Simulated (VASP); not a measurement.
# GdO (P1) in VASP: single point with PBE+U

Aim: the single point of GdO with PBE+U.

Everything below comes from runs of VASP 6.6.1. Logs are shortened: lines on timing, memory, paths and dates and some standing lists are left out, and cuts for length are marked.

### 1 The cell of the first run

The typed cell holds 2 atoms: a = 3.826 Å, b = 3.784 Å, c = 3.840 Å, α = 60.76°, β = 59.77°, γ = 60.95°.

### 2 Single point, PBE+U, collinear spin, ferromagnetic start (atoms moved at random and the cell strained at random)

The input, INCAR:

```
  PREC = Accurate
  ENCUT = 520
  EDIFF = 1E-6
  ISMEAR = 0
  SIGMA = 0.05
  LREAL = False
  LASPH = True
  NELM = 150
  ALGO = Fast
  ISIF = 2
  LWAVE = False
  LCHARG = True
  ISPIN = 2
  MAGMOM = 7.62 0.01
  LORBIT = 11
  LMAXMIX = 6
  LDAU = True
  LDAUTYPE = 2
  LDAUL = 3 -1
  LDAUU = 6 0
  LDAUJ = 0 0
  LDAUPRINT = 1
  GGA = PE
  LELF = True
  LVHAR = True
  NBANDS = 23
```

The input, KPOINTS:

```
Automatic mesh
0
Gamma
  10 10 10
```

The input, POSCAR:

```
GdO
1.0
   -0.0198933836      2.7393368038      2.6715266124
    2.6818110591     -0.0174644046      2.6690976333
    2.6878519647      2.7429487304     -0.0235053102
Gd O
1 1
Direct
    0.0062390910     -0.0040115161      0.0199561128
    0.2437609090      0.2540115161      0.2300438872
```

Potentials or basis: VASP PAW PBE potentials, release 64 (Gd, O).

Command:

```sh
> cat potpaw_PBE.64/Gd/POTCAR potpaw_PBE.64/O/POTCAR > POTCAR
> mpirun -np 1 vasp_std > vasp.out
```

OUTCAR:

```text
PREC = Accurate
   ENCUT = 520
   EDIFF = 1E-6
   ISMEAR = 0
   LREAL = False
   LASPH = True
   NELM = 150
   ISIF = 2
   ISPIN = 2
   LORBIT = 11
   GGA = PE

 ion  position               nearest neighbor table
   1  0.006  0.996  0.020-   2 2.19   2 2.33   2 2.40   2 2.48
   2  0.244  0.254  0.230-   1 2.19   1 2.33   1 2.40   1 2.48

  LATTYP: Found a triclinic cell.
 ALAT       =     3.8264103690
 B/A-ratio  =     1.4018971141
 C/A-ratio  =     1.0087636638
 COS(alpha) =     0.0012070570
 COS(beta)  =     0.5153813085
 COS(gamma) =     0.6953796652

  Lattice vectors:

 A1 = (   0.0198933836,  -2.7393368038,  -2.6715266124)
 A2 = (   0.0259342892,   0.0210763312,  -5.3641295559)
 A3 = (   2.7017044427,  -2.7568012084,  -0.0024289791)

Analysis of symmetry for initial positions (statically):
=====================================================================
 Subroutine PRICEL returns:
 Original cell was already a primitive cell.

 Routine SETGRP: Setting up the symmetry group for a
 triclinic supercell.

 Subroutine GETGRP returns: Found  1 space group operations
 (whereof  1 operations were pure point group operations)
 out of a pool of  2 trial point group operations.

The static configuration has the point symmetry C_1 .

Analysis of symmetry for dynamics (positions and initial velocities):
=====================================================================
 Subroutine PRICEL returns:
 Original cell was already a primitive cell.

 Routine SETGRP: Setting up the symmetry group for a
 triclinic supercell.

 Subroutine GETGRP returns: Found  1 space group operations
 (whereof  1 operations were pure point group operations)
 out of a pool of  2 trial point group operations.

The dynamic configuration has the point symmetry C_1 .

Analysis of structural, dynamic, and magnetic symmetry:
=====================================================================
 Subroutine PRICEL returns:
 Original cell was already a primitive cell.

 Routine SETGRP: Setting up the symmetry group for a
 triclinic supercell.

 Subroutine GETGRP returns: Found  1 space group operations
 (whereof  1 operations were pure point group operations)
 out of a pool of  2 trial point group operations.

The overall configuration has the point symmetry C_1 .

 Subroutine INISYM returns: Found  1 space group operations
 (whereof  1 operations are pure point group operations),
 and found     1 'primitive' translations

----------------------------------------------------------------------------------------

                                     Primitive cell

  volume of cell :      39.7480

  direct lattice vectors                    reciprocal lattice vectors
    -0.019893384  2.739336804  2.671526612    -0.184179828  0.182076294  0.186248471
     2.681811059 -0.017464405  2.669097633     0.185977703 -0.180642873  0.186612926
     2.687851965  2.742948730 -0.023505310     0.185121422  0.181584468 -0.184815050

  length of vectors
     3.826410369  3.783714807  3.840425552     0.319002318  0.319443168  0.318432823

  position of ions in fractional coordinates (direct lattice)
     0.006239091  0.995988484  0.019956113
     0.243760909  0.254011516  0.230043887

  ion indices of the primitive-cell ions
   primitive index   ion index
                 1           1
                 2           2

----------------------------------------------------------------------------------------

 KPOINTS: Automatic mesh

[... 66 lines left out ...]
   NELM   =    150;   NELMIN=  2; NELMDL= -5     # of ELM steps
   EDIFF  = 0.1E-05   stopping-criterion for ELM
   LREAL  =      F    real-space projection
   EDIFFG = 0.1E-04   stopping-criterion for IOM
   NSW    =      0    number of steps for IOM
   IBRION =     -1    ionic relax: 0-MD 1-quasi-New 2-CG
   NFREE  =      0    steps in history (QN), initial steepest desc. (CG)
   ISIF   =      2    stress and relaxation
   ISYM   =      2    0-nonsym 1-usesym 2-fastsym
   POTIM  = 0.5000    time-step for ionic-motion
   TEBEG  =    0.0;   TEEND  =   0.0 temperature during run
   PSTRESS=    0.0 pullay stress
   NELECT =      24.0000    total number of electrons
   NUPDOWN=      -1.0000    fix difference up-down
   EMIN   =  10.00;   EMAX   =-10.00  energy-range for DOS
   EFERMI =   0.00;   METHOD = LEGACY
   ISMEAR =     0;   SIGMA  =   0.05  broadening in eV -4-tet -1-fermi 0-gaus
   EFERMI_NEDOS =   21; number of points for ismear=-14 and -15
   IALGO  =     68    algorithm
   IMIX   =      4    mixing-type and parameters
     AMIX     =   0.40;   BMIX     =  1.00
     AMIX_MAG =   1.60;   BMIX_MAG =  1.00
  volume/ion in A,a.u.               =      19.87       134.12
  Fermi-wavevector in a.u.,A,eV,Ry     =   1.383694  2.614802 26.049831  1.914609
  Thomas-Fermi vector in A             =   2.508268
   LORBIT       =     11    0 simple, 1 ext, 2 COOP (PROOUT), +10 PAW based schemes
 LDA+U is selected, type is set to LDAUTYPE =  2
   angular momentum for each species LDAUL =     3   -1
   U (eV)           for each species LDAUU =   6.0  0.0
   J (eV)           for each species LDAUJ =   0.0  0.0
   GGA     = PE    functional components
   LHFCALC =     F    Hartree Fock is set to
   AEXX    =    0.0000 exact exchange contribution
   IVDW    =     0    specifies the selected vdW correction
   LEPSILON=     F    determine dielectric tensor
   LRPA    =     F    only Hartree local field effects (RPA)
 spin polarized calculation
 RMM-DIIS sequential band-by-band and
 Gauss-broadening in eV      SIGMA  =   0.05
  energy-cutoff  :      520.00
  volume of cell :       39.75
 maximum number of plane-waves:      1081
   NGX = 15   NGY = 15   NGZ = 15

atom =   1  type =  1  l = 3

 onsite density matrix

spin component  1

  0.9919  0.0005 -0.0001 -0.0002  0.0000  0.0003 -0.0000
  0.0005  0.9979  0.0003 -0.0003  0.0002 -0.0000 -0.0003
 -0.0001  0.0003  0.9920  0.0001  0.0002 -0.0002 -0.0000
 -0.0002 -0.0003  0.0001  0.9919  0.0001 -0.0000  0.0002
  0.0000  0.0002  0.0002  0.0001  0.9921  0.0003  0.0001
  0.0003 -0.0000 -0.0002 -0.0000  0.0003  0.9922  0.0005
 -0.0000 -0.0003 -0.0000  0.0002  0.0001  0.0005  0.9920

spin component  2

  0.0035  0.0017 -0.0001 -0.0004  0.0001  0.0005 -0.0001
  0.0017  0.0117  0.0013 -0.0007  0.0009 -0.0000 -0.0011
 -0.0001  0.0013  0.0037 -0.0001  0.0006 -0.0004 -0.0001
 -0.0004 -0.0007 -0.0001  0.0035 -0.0002 -0.0000  0.0005
  0.0001  0.0009  0.0006 -0.0002  0.0038  0.0007  0.0001
  0.0005 -0.0000 -0.0004 -0.0000  0.0007  0.0039  0.0007
 -0.0001 -0.0011 -0.0001  0.0005  0.0001  0.0007  0.0035

 occupancies and eigenvectors

  o =  0.0026  v =  0.0000  0.0000  0.0000  0.0000  0.0000  0.0000  0.0000  0.0524  0.0630 -0.4321 -0.2359  0.3557 -0.5911  0.5243      0.0000  0.0000  0.0000  0.0000  0.0000  0.0000  0.0000  0.0000  0.0000  0.0000  0.0000  0.0000  0.0000  0.0000
  o =  0.0027  v =  0.0000  0.0000  0.0000  0.0000  0.0000  0.0000  0.0000  0.6998 -0.1658  0.0573  0.4890  0.3133 -0.2525 -0.2801      0.0000  0.0000  0.0000  0.0000  0.0000  0.0000  0.0000  0.0000  0.0000  0.0000  0.0000  0.0000  0.0000  0.0000
  o =  0.0029  v =  0.0000  0.0000  0.0000  0.0000  0.0000  0.0000  0.0000  0.4723 -0.0921  0.5395 -0.2721 -0.4099 -0.0754  0.4792      0.0000  0.0000  0.0000  0.0000  0.0000  0.0000  0.0000  0.0000  0.0000  0.0000  0.0000  0.0000  0.0000  0.0000
  o =  0.0038  v =  0.0000  0.0000  0.0000  0.0000  0.0000  0.0000  0.0000 -0.2391  0.1989  0.0366  0.7890 -0.2362 -0.0689  0.4678      0.0000  0.0000  0.0000  0.0000  0.0000  0.0000  0.0000  0.0000  0.0000  0.0000  0.0000  0.0000  0.0000  0.0000
  o =  0.0041  v =  0.0000  0.0000  0.0000  0.0000  0.0000  0.0000  0.0000  0.3751  0.0980 -0.6901 -0.0071 -0.5916  0.1398 -0.0622      0.0000  0.0000  0.0000  0.0000  0.0000  0.0000  0.0000  0.0000  0.0000  0.0000  0.0000  0.0000  0.0000  0.0000
  o =  0.0049  v =  0.0000  0.0000  0.0000  0.0000  0.0000  0.0000  0.0000  0.2333 -0.0175 -0.1361  0.0255  0.4353  0.7462  0.4241      0.0000  0.0000  0.0000  0.0000  0.0000  0.0000  0.0000  0.0000  0.0000  0.0000  0.0000  0.0000  0.0000  0.0000
  o =  0.0126  v =  0.0000  0.0000  0.0000  0.0000  0.0000  0.0000  0.0000 -0.1793 -0.9543 -0.1513  0.0890 -0.1094 -0.0016  0.1203      0.0000  0.0000  0.0000  0.0000  0.0000  0.0000  0.0000  0.0000  0.0000  0.0000  0.0000  0.0000  0.0000  0.0000
  o =  0.9914  v =  0.3205 -0.0039 -0.1422 -0.2133  0.2275 -0.6335  0.6151  0.0000  0.0000  0.0000  0.0000  0.0000  0.0000  0.0000      0.0000  0.0000  0.0000  0.0000  0.0000  0.0000  0.0000  0.0000  0.0000  0.0000  0.0000  0.0000  0.0000  0.0000
  o =  0.9916  v = -0.7346  0.0431 -0.2614 -0.5678  0.1523  0.1084  0.1811  0.0000  0.0000  0.0000  0.0000  0.0000  0.0000  0.0000      0.0000  0.0000  0.0000  0.0000  0.0000  0.0000  0.0000  0.0000  0.0000  0.0000  0.0000  0.0000  0.0000  0.0000
  o =  0.9917  v =  0.0387 -0.0192  0.6568 -0.3579 -0.5401  0.1439  0.3555  0.0000  0.0000  0.0000  0.0000  0.0000  0.0000  0.0000      0.0000  0.0000  0.0000  0.0000  0.0000  0.0000  0.0000  0.0000  0.0000  0.0000  0.0000  0.0000  0.0000  0.0000
  o =  0.9920  v =  0.3152 -0.1153  0.3373 -0.5500  0.5401  0.0562 -0.4196  0.0000  0.0000  0.0000  0.0000  0.0000  0.0000  0.0000      0.0000  0.0000  0.0000  0.0000  0.0000  0.0000  0.0000  0.0000  0.0000  0.0000  0.0000  0.0000  0.0000  0.0000
  o =  0.9923  v =  0.4309 -0.0123 -0.5937 -0.4317 -0.4688  0.1678 -0.1654  0.0000  0.0000  0.0000  0.0000  0.0000  0.0000  0.0000      0.0000  0.0000  0.0000  0.0000  0.0000  0.0000  0.0000  0.0000  0.0000  0.0000  0.0000  0.0000  0.0000  0.0000
  o =  0.9928  v =  0.2563  0.0109 -0.1031  0.1109  0.3470  0.7313  0.5060  0.0000  0.0000  0.0000  0.0000  0.0000  0.0000  0.0000      0.0000  0.0000  0.0000  0.0000  0.0000  0.0000  0.0000  0.0000  0.0000  0.0000  0.0000  0.0000  0.0000  0.0000
  o =  0.9980  v = -0.0731 -0.9921 -0.0565  0.0535 -0.0370  0.0039  0.0549  0.0000  0.0000  0.0000  0.0000  0.0000  0.0000  0.0000      0.0000  0.0000  0.0000  0.0000  0.0000  0.0000  0.0000  0.0000  0.0000  0.0000  0.0000  0.0000  0.0000  0.0000

 number of electron      24.0000001 magnetization       7.8820108

 Free energy of the ion-electron system (eV)
  ---------------------------------------------------
  ext. energy  EPLUGINS =         0.00000000
  ---------------------------------------------------
  free energy    TOTEN  =       -21.64039085 eV

  energy without entropy =      -21.63983215  energy(sigma->0) =      -21.64011150

 E-fermi :   4.1514     XC(G=0): -10.0388

 val. band max:        4.1501617046   @ k =  -0.2000  -0.1000   0.4000
 cond. band min:       4.1529838209   @ k =   0.4000  -0.0000   0.0000
 fundamental gap:      0.0028221163
 Fermi energy:         4.1513686348

 spin component 1

 k-point     1 :       0.0000    0.0000    0.0000
  band No.  band energies     occupation
      1     -41.9057      1.00000
      2     -19.1584      1.00000
      3     -19.1007      1.00000
      4     -19.0962      1.00000
      5     -15.3494      1.00000
      6      -4.4811      1.00000
[... 1241 lines left out ...]
     22      13.1693      0.00000
     23      15.8981      0.00000

 [... further k-points ...]

------------------------ aborting loop because EDIFF is reached ----------------------------------------

  FORCE on cell =-STRESS in cart. coord.  units (eV):
  Direction    XX          YY          ZZ          XY          YZ          ZX
  --------------------------------------------------------------------------------------
  -------------------------------------------------------------------------------------
  Total        0.1530115     -0.1887074      0.2411815      0.4087890      0.4389831      0.6373651
  in kB        6.1676367     -7.6064825      9.7216257     16.4776039     17.6946791     25.6911267
  external PRESSURE =       2.7609266 kB  Pullay stress =       0.0000000 kB

 VOLUME and BASIS-vectors are now :
 -----------------------------------------------------------------------------
  energy-cutoff  :      520.00
  volume of cell :       39.75
      direct lattice vectors                 reciprocal lattice vectors
    -0.019893384  2.739336804  2.671526612    -0.184179828  0.182076294  0.186248471
     2.681811059 -0.017464405  2.669097633     0.185977703 -0.180642873  0.186612926
     2.687851965  2.742948730 -0.023505310     0.185121422  0.181584468 -0.184815050

 POSITION                                       TOTAL-FORCE (eV/Angst)
 -----------------------------------------------------------------------------------
      2.72457      0.05444      2.67459        -0.382917     -0.526821     -0.308013
      1.29469      1.29431      1.32379         0.382917      0.526821      0.308013
 -----------------------------------------------------------------------------------
    total drift:                               -0.000448      0.001485      0.000180

  FREE ENERGIE OF THE ION-ELECTRON SYSTEM (eV)
  ---------------------------------------------------
  free  energy   TOTEN  =       -21.6403908532 eV

  energy  without entropy=      -21.6398321502  energy(sigma->0) =      -21.64011150

 total charge

# of ion       s       p       d       f       tot
--------------------------------------------------
    1        2.036   5.640   0.519   6.976  15.172
    2        1.570   3.436   0.000   0.000   5.005
--------------------------------------------------
tot          3.606   9.076   0.519   6.976  20.177

 magnetization (x)

# of ion       s       p       d       f       tot
--------------------------------------------------
    1        0.005  -0.059   0.204   6.911   7.061
    2        0.003  -0.004   0.000   0.000  -0.001
--------------------------------------------------
tot          0.008  -0.064   0.204   6.911   7.060
```

It took 72 min on 1 thread of Oxide Virtual Turin-like, shared host; peak memory 0.77 GiB.

What came out:

```
Free energy                                           : -21.6404 eV
Pressure                                              : 0.3 GPa
Largest force                                         : 0.720 eV/Å
Net moment                                            : 7.88 μB per cell
Site moments                                          : Gd +7.06; O -0.00 μB
Valence electrons inside the program's atomic spheres : Gd 15.17; O 5.00
```

Forces on the atoms (eV/Å):
```
Gd  -0.383 -0.527 -0.308
O    0.383  0.527  0.308
```

Stress tensor (GPa, compression positive):
```
 0.62  1.65  2.57
 1.65 -0.76  1.77
 2.57  1.77  0.97
```

Levels at points of the mesh, in eV from the Fermi level:
Spin up:
| k point | band 14 | band 15 | band 16 | band 17 | band 18 | band 19 |
| --- | --- | --- | --- | --- | --- | --- |
| (0.00, 0.00, 0.00) | -5.76 | -5.53 | -2.57 | 2.09 | 2.40 | 3.70 |
| (0.50, 0.00, 0.00) | -5.47 | -5.21 | 0.07 | 1.85 | 2.53 | 2.84 |
| (0.00, 0.50, 0.00) | -5.35 | -5.12 | -0.17 | 1.69 | 2.54 | 2.77 |
| (0.50, 0.50, 0.00) | -4.64 | -4.57 | -1.07 | 0.86 | 3.81 | 4.20 |
| (0.00, 0.00, 0.50) | -5.55 | -5.37 | 0.28 | 2.11 | 2.62 | 2.79 |
| (0.50, 0.00, 0.50) | -4.67 | -4.48 | -1.30 | 0.99 | 3.83 | 4.12 |
| (0.00, 0.50, 0.50) | -4.65 | -4.55 | -1.13 | 0.91 | 3.81 | 4.16 |
| (0.50, 0.50, 0.50) | -5.12 | -5.03 | -0.62 | 1.65 | 2.25 | 2.71 |
Spin down:
```csv
k point,band 5,band 6,band 7,band 8,band 9,band 10,band 11,band 12
"(0.00, 0.00, 0.00)",-19.32,-5.63,-5.62,-5.44,-1.26,2.57,2.58,2.62
"(0.50, 0.00, 0.00)",-18.27,-5.42,-5.22,-5.05,1.32,2.30,2.46,2.54
"(0.00, 0.50, 0.00)",-18.11,-5.29,-5.20,-4.97,1.18,2.23,2.37,2.53
"(0.50, 0.50, 0.00)",-17.82,-6.11,-4.54,-4.49,0.80,1.31,2.65,2.73
"(0.00, 0.00, 0.50)",-18.49,-5.48,-5.26,-5.16,1.42,2.42,2.54,2.56
"(0.50, 0.00, 0.50)",-17.88,-6.12,-4.53,-4.45,0.49,1.51,2.67,2.69
"(0.00, 0.50, 0.50)",-17.85,-6.11,-4.53,-4.49,0.69,1.41,2.65,2.71
"(0.50, 0.50, 0.50)",-17.86,-5.12,-5.04,-4.94,0.81,2.17,2.30,2.46
```

Eigenvalues of the final occupation matrices:
| site | spin | trace | eigenvalues |
| --- | --- | --- | --- |
| site 1 f | 1 | 6.95 | 0.99 0.99 0.99 0.99 0.99 0.99 1.00 |
| site 1 f | 2 | 0.03 | 0.00 0.00 0.00 0.00 0.00 0.00 0.01 |

Caveat: the cell differs from its parent crystal (atoms moved at random and the cell strained at random); spin-orbit coupling is left out, which moves the levels of the heavy elements; a cell with one magnetic atom can't hold antiferromagnetic order, which such compounds often take. The state reached can hang on the start; a lower one may exist.
